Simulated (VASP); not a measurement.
# Cu (P-1) in VASP: a series of runs

Cu is run at these levels: PBEsol, B3LYP; tasks: relaxation of cell and atoms, single point.

Everything below comes from runs of VASP 6.6.1. Logs are shortened: lines on timing, memory, paths and dates and some standing lists are left out, and cuts for length are marked.

### Step 1. The cell of the first run

The typed cell holds 1 atom: a = 2.565 Å, b = 2.598 Å, c = 2.506 Å, α = 59.95°, β = 60.31°, γ = 59.68°.

### Step 2. Relaxation of cell and atoms, PBEsol, target pressure 5 GPa, at which the enthalpy is minimised

The input, INCAR:

```
SYSTEM = Cu
PREC = Accurate ; ENCUT = 600
EDIFF = 1E-6 ; ISMEAR = -1
SIGMA = 0.05 ; LREAL = .FALSE.
LASPH = .TRUE. ; NELM = 60
ALGO = Fast ; ISIF = 3
LWAVE = .FALSE. ; LCHARG = .FALSE.
GGA = PS ; IBRION = 2
NSW = 60 ; EDIFFG = -0.01
PSTRESS = 50.0
```

The input, KPOINTS:

```
Automatic mesh
0
G
  13 12 13
  0 0 0
```

The input, POSCAR:

```
Cu
1.0
   -0.0044255800      1.7884307700      1.8385346600
    1.8229069400     -0.0174867600      1.8515958300
    1.7828182100      1.7614032200      0.0226019700
Cu
1
Direct
    0.0000000000      0.0000000000      0.0000000000
```

Potentials or basis: VASP PAW PBE potentials, release 64 (Cu).

Started as:

```bash
$ cat potpaw_PBE.64/Cu/POTCAR > POTCAR
$ mpirun -np 1 vasp_std > vasp.out
```

OUTCAR:

```text
SYSTEM = Cu
   PREC = Accurate
   ENCUT = 600
   EDIFF = 1E-6
   ISMEAR = -1
   LREAL = .FALSE.
   LASPH = .TRUE.
   NELM = 60
   ISIF = 3
   GGA = PS
   IBRION = 2
   NSW = 60
   EDIFFG = -0.01
   PSTRESS = 50.0

 ion  position               nearest neighbor table
   1  0.000  0.000  0.000-

  LATTYP: Found a triclinic cell.
 ALAT       =     2.5480546281
 B/A-ratio  =     1.0082882629
 C/A-ratio  =     0.9836094730
 COS(alpha) =     0.0119811773
 COS(beta)  =     0.4850611349
 COS(gamma) =     0.5027164128

  Lattice vectors:

 A1 = (  -1.7872437900,   0.0270275500,   1.8159326900)
 A2 = (  -1.8273325200,   1.8059175300,  -0.0130611700)
 A3 = (  -1.7828182100,  -1.7614032200,  -0.0226019700)

Analysis of symmetry for initial positions (statically):
=====================================================================
 Subroutine PRICEL returns:
 Original cell was already a primitive cell.

 Routine SETGRP: Setting up the symmetry group for a
 triclinic supercell.

 Subroutine GETGRP returns: Found  2 space group operations
 (whereof  2 operations were pure point group operations)
 out of a pool of  2 trial point group operations.

The static configuration has the point symmetry S_2 .

Analysis of symmetry for dynamics (positions and initial velocities):
=====================================================================
 Subroutine PRICEL returns:
 Original cell was already a primitive cell.

 Routine SETGRP: Setting up the symmetry group for a
 triclinic supercell.

 Subroutine GETGRP returns: Found  2 space group operations
 (whereof  2 operations were pure point group operations)
 out of a pool of  2 trial point group operations.

The dynamic configuration has the point symmetry S_2 .

 Subroutine INISYM returns: Found  2 space group operations
 (whereof  2 operations are pure point group operations),
 and found     1 'primitive' translations

----------------------------------------------------------------------------------------

                                     Primitive cell

  volume of cell :      11.8051

  direct lattice vectors                    reciprocal lattice vectors
    -0.004425580  1.788430770  1.838534660    -0.276304818  0.276140091  0.274631622
     1.822906940 -0.017486760  1.851595830     0.270898396 -0.277666181  0.270751286
     1.782818210  1.761403220  0.022601970     0.283233940  0.284595303 -0.276157710

  length of vectors
     2.564900369  2.598403859  2.506290670     0.477514638  0.473065226  0.487318204

  position of ions in fractional coordinates (direct lattice)
     0.000000000  0.000000000  0.000000000

  ion indices of the primitive-cell ions
   primitive index   ion index
                 1           1

----------------------------------------------------------------------------------------

 KPOINTS: Automatic mesh

Automatic generation of k-mesh.
 Grid dimensions read from file:
 generate k-points for:   13   12   13

 Generating k-lattice:

  Cartesian coordinates                     Fractional coordinates (reciprocal lattice)
    -0.021254217  0.021241545  0.021125509     0.076923077  0.000000000  0.000000000
     0.022574866 -0.023138848  0.022562607     0.000000000  0.083333333  0.000000000
     0.021787226  0.021891946 -0.021242901     0.000000000  0.000000000  0.076923077

  Length of vectors
     0.036731895  0.039422102  0.037486016

  Shift w.r.t. Gamma in fractional coordinates (k-lattice)
     0.000000000  0.000000000  0.000000000

 Subroutine IBZKPT returns following result:
 ===========================================

 Found   1015 irreducible k-points:

 Following reciprocal coordinates:
            Coordinates               Weight
  0.000000  0.000000  0.000000      1.000000
  0.076923 -0.000000  0.000000      2.000000
  0.153846 -0.000000  0.000000      2.000000
  0.230769 -0.000000  0.000000      2.000000
  0.307692 -0.000000  0.000000      2.000000
  0.384615  0.000000  0.000000      2.000000
[... 16 lines left out ...]
  0.153846  0.166667  0.000000      2.000000
  0.230769  0.166667  0.000000      2.000000
 [... further k-points ...]
   k-points           NKPTS =   1015   k-points in BZ     NKDIM =   1015   number of bands    NBANDS=      9
   number of dos      NEDOS =    301   number of ions     NIONS =      1
   total plane-waves  NPLWV =   9600
   dimension x,y,z NGX =    20 NGY =   24 NGZ =   20
   dimension x,y,z NGXF=    40 NGYF=   48 NGZF=   40
   ions per type =               1
   NGX,Y,Z   is equivalent  to a cutoff of  12.96, 15.36, 13.27 a.u.
   NGXF,Y,Z  is equivalent  to a cutoff of  25.93, 30.71, 26.53 a.u.
 SYSTEM =  Cu
   PREC   = accura    normal or accurate (medium, high low for compatibility)
   ISTART =      0    job   : 0-new  1-cont  2-samecut
   ICHARG =      2    charge: 1-file 2-atom 10-const
   ISPIN  =      1    spin polarized calculation?
   LNONCOLLINEAR =      F non collinear calculations
   LSORBIT =      F    spin-orbit coupling
   LASPH  =      T    aspherical Exc in radial PAW
   ENCUT  =  600.0 eV  44.10 Ry    6.64 a.u.   5.12  5.19  5.01*2*pi/ulx,y,z
   NELM   =     60;   NELMIN=  2; NELMDL= -5     # of ELM steps
   EDIFF  = 0.1E-05   stopping-criterion for ELM
   LREAL  =      F    real-space projection
   EDIFFG = -.1E-01   stopping-criterion for IOM
   NSW    =     60    number of steps for IOM
   IBRION =      2    ionic relax: 0-MD 1-quasi-New 2-CG
   NFREE  =      1    steps in history (QN), initial steepest desc. (CG)
   ISIF   =      3    stress and relaxation
   ISYM   =      2    0-nonsym 1-usesym 2-fastsym
   POTIM  = 0.5000    time-step for ionic-motion
   TEBEG  =    0.0;   TEEND  =   0.0 temperature during run
   PSTRESS=   50.0 pullay stress
   NELECT =      11.0000    total number of electrons
   NUPDOWN=      -1.0000    fix difference up-down
   EMIN   =  10.00;   EMAX   =-10.00  energy-range for DOS
   EFERMI =   0.00;   METHOD = LEGACY
   ISMEAR =    -1;   SIGMA  =   0.05  broadening in eV -4-tet -1-fermi 0-gaus
   EFERMI_NEDOS =   21; number of points for ismear=-14 and -15
   IALGO  =     68    algorithm
   IMIX   =      4    mixing-type and parameters
     AMIX     =   0.40;   BMIX     =  1.00
     AMIX_MAG =   1.60;   BMIX_MAG =  1.00
  volume/ion in A,a.u.               =      11.81        79.66
  Fermi-wavevector in a.u.,A,eV,Ry     =   1.599003  3.021678 34.787530  2.556811
  Thomas-Fermi vector in A             =   2.696364
   LORBIT       =      0    0 simple, 1 ext, 2 COOP (PROOUT), +10 PAW based schemes
   GGA     = PS    functional components
   LHFCALC =     F    Hartree Fock is set to
   AEXX    =    0.0000 exact exchange contribution
   IVDW    =     0    specifies the selected vdW correction
   LEPSILON=     F    determine dielectric tensor
   LRPA    =     F    only Hartree local field effects (RPA)
 conjugate gradient relaxation of ions
 non-spin polarized calculation
 RMM-DIIS sequential band-by-band and
  energy-cutoff  :      600.00
  volume of cell :       11.81
 maximum number of plane-waves:       406
   NGX = 11   NGY = 11   NGZ =  9

--------------------------------------- Ionic step        1  -------------------------------------------

 number of electron      11.0000004 magnetization

 Free energy of the ion-electron system (eV)
  ---------------------------------------------------
  ext. energy  EPLUGINS =         0.00000000
  ---------------------------------------------------
  free energy    TOTEN  =        -4.30254955 eV

  energy without entropy =       -4.30095152  energy(sigma->0) =       -4.30175054

------------------------ aborting loop because EDIFF is reached ----------------------------------------

  FORCE on cell =-STRESS in cart. coord.  units (eV):
  Direction    XX          YY          ZZ          XY          YZ          ZX
  --------------------------------------------------------------------------------------
  -------------------------------------------------------------------------------------
  Total       -0.3597875     -0.3356415     -0.4664695      0.1507566     -0.0694350     -0.0653645
  in kB      -48.8300815    -45.5530149    -63.3088860     20.4605695     -9.4236724     -8.8712157
  external PRESSURE =    -102.5639941 kB  Pullay stress =      50.0000000 kB
[... 90 lines left out ...]
  FREE ENERGIE OF THE ION-ELECTRON SYSTEM (eV)
  ---------------------------------------------------
  free  energy   TOTEN  =        -4.3067285529 eV

  energy  without entropy=       -4.3053220910  energy(sigma->0) =       -4.30602532

  enthalpy is  TOTEN    =        -3.9627188040 eV   P V=        0.3440097490

[... ionic steps 4 to 14 ...]

--------------------------------------- Ionic step       15  -------------------------------------------

 number of electron      11.0000001 magnetization

------------------------ aborting loop because EDIFF is reached ----------------------------------------

  FORCE on cell =-STRESS in cart. coord.  units (eV):
  Direction    XX          YY          ZZ          XY          YZ          ZX
  --------------------------------------------------------------------------------------
  -------------------------------------------------------------------------------------
  Total        0.3047868      0.3162450      0.2999032     -0.0030870      0.0032929      0.0042979
  in kB       44.1164628     45.7749856     43.4095804     -0.4468287      0.4766359      0.6221021
  external PRESSURE =      -5.5663237 kB  Pullay stress =      50.0000000 kB
[... 59 lines left out ...]
  enthalpy is  TOTEN    =        -3.9644348774 eV   P V=        0.3449315146

--------------------------------------- Ionic step       17  -------------------------------------------

 number of electron      11.0000001 magnetization

 Free energy of the ion-electron system (eV)
  ---------------------------------------------------
  ext. energy  EPLUGINS =         0.00000000
  ---------------------------------------------------
  free energy    TOTEN  =        -4.30955633 eV

  energy without entropy =       -4.30820012  energy(sigma->0) =       -4.30887823

 E-fermi :   8.2630     XC(G=0): -13.2959

 val. band max:        8.2626722040   @ k =   0.4615   0.0000   0.2308
 cond. band min:       8.3052795685   @ k =  -0.0000   0.2500   0.4615
 fundamental gap:      0.0426073646
 Fermi energy:         8.2630444704

 k-point     1 :       0.0000    0.0000    0.0000
  band No.  band energies     occupation
      1      -1.6619      2.00000
      2       4.9776      2.00000
      3       5.0141      2.00000
      4       5.0216      2.00000
      5       5.9177      2.00000
      6       5.9353      2.00000
      7      31.3379      0.00000
      8      34.2356      0.00000
      9      34.5845      0.00000
[... 265 lines left out ...]
 k-point    24 :       0.2308    0.1667    0.0000
  band No.  band energies     occupation
      1       0.3475      2.00000
      2       4.4581      2.00000
      3       5.3394      2.00000
      4       5.4781      2.00000
      5       5.6353      2.00000
      6       6.1404      2.00000
      7      25.7796      0.00000
      8      27.9194      0.00000
      9      29.1844      0.00000

 [... further k-points ...]

------------------------ aborting loop because EDIFF is reached ----------------------------------------

  FORCE on cell =-STRESS in cart. coord.  units (eV):
  Direction    XX          YY          ZZ          XY          YZ          ZX
  --------------------------------------------------------------------------------------
  -------------------------------------------------------------------------------------
  Total        0.3359896      0.3377291      0.3433496      0.0007435      0.0029728      0.0052187
  in kB       48.6766108     48.9286259     49.7428970      0.1077142      0.4306813      0.7560617
  external PRESSURE =      -0.8839554 kB  Pullay stress =      50.0000000 kB
[... 16 lines left out ...]
  FREE ENERGIE OF THE ION-ELECTRON SYSTEM (eV)
  ---------------------------------------------------
  free  energy   TOTEN  =        -4.3095563332 eV

  energy  without entropy=       -4.3082001205  energy(sigma->0) =       -4.30887823

  enthalpy is  TOTEN    =        -3.9644320582 eV   P V=        0.3451242750

 reached required accuracy - stopping structural energy minimisation
```

Wall time 7.9 min (1 thread of Intel Xeon 6975P-C (Granite Rapids), shared host); peak memory 0.32 GiB.

Results:

| Property | Result |
| --- | --- |
| Free energy | -4.3096 eV |
| Relaxed volume | 11.06 Å³/atom |
| Relaxed cell | a = 2.493 Å, b = 2.511 Å, c = 2.495 Å, α = 60.04°, β = 60.04°, γ = 60.08° |
| Space group after relaxing (to 0.1 Å) | Fm-3m (No. 225) |
| Energy change on relaxing (the run minimises the enthalpy) | -7.0 meV/atom |
| Ionic steps | 17 |
| Pressure after relaxing | 4.9 GPa |
| Band gap on the k mesh | zero (an odd number of electrons rules out a gap without spin polarisation) |

Stress tensor (GPa, compression positive):
```
4.87 0.01 0.08
0.01 4.89 0.04
0.08 0.04 4.97
```

The path:
```tsv
step	energy change (eV)	largest force (eV/Å)	pressure (GPa)	volume (Å³)
1	0.0000	0.0000	-5.26	11.81
2	0.0233	0.0000	14.76	10.56
3	-0.0042	0.0000	5.02	11.02
4	-0.0036	0.0000	6.37	11.01
5	-0.0088	0.0000	2.80	11.15
6	-0.0075	0.0000	4.12	11.10
7	-0.0077	0.0000	4.07	11.11
8	-0.0067	0.0000	5.49	11.06
9	-0.0068	0.0000	4.96	11.06
10	-0.0068	0.0000	5.12	11.06
11	-0.0071	0.0000	4.36	11.07
12	-0.0073	0.0000	4.83	11.07
13	-0.0075	0.0000	4.15	11.08
14	-0.0074	0.0000	4.25	11.07
15	-0.0073	0.0000	4.44	11.07
16	-0.0068	0.0000	5.37	11.05
17	-0.0070	0.0000	4.91	11.06
```

Final structure:
```yaml
crystal:
  lattice:
    - [0.00170, 1.76071, 1.76536]
    - [1.77632, -0.00774, 1.77472]
    - [1.76718, 1.76118, 0.00150]
  atoms:
    - { symbol: Cu, position: [0.00000, 0.00000, 0.00000] }
```

Caveat: the cell is relaxed towards a set pressure, so the run minimises the enthalpy, not the energy; the PAW data sets were made with another functional, which shifts forces and pressure a little.

[end of part 1 of 3]

The gap in the log of VASP goes by the Fermi energy; the results here count the filled bands.